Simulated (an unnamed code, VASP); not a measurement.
# Two plane-wave programs on Ni

```
Ni
1.0
     0.00000    2.58037    2.58037
     2.58037    0.00000    2.58037
     2.58037    2.58037    0.00000
Ni
2
Direct
  0.12500 0.12500 0.12500
  0.87500 0.87500 0.87500
```

Alike in both runs: task single point; functional RPBE; k mesh 12 × 12 × 12; occupations fermi-dirac, width 0.1 eV; no spin polarisation.

|  | VASP | unnamed code |
| --- | --- | --- |
| version | VASP 6.6.1 | unnamed code |
| potentials or method | VASP PAW PBE potentials, release 64 (Ni) | plane waves (420 eV) with PAW, scalar-relativistic |
| plane-wave cutoff (eV) | 600 | 420 |
| valence electrons in the cell | 20 | 36 |

|  | VASP | unnamed code | unnamed code less VASP |
| --- | --- | --- | --- |
| pressure (GPa) | 0.0 | 0.0 | -0.07 |

VASP's potentials were made for PBE, not for RPBE. VASP's potentials hold 20 valence electrons a cell and the unnamed code's 36, so a difference there can come from the potentials and not from the codes.

How long it took:

- unnamed code: 3.6 s of wall time on 2 threads of an Arm Neoverse N1.

Each time is that of a single run on a host shared with other jobs, which can slow it. A run may also have computed things that aren't shown. The unnamed code was a development build. These times show the scale of the cost.
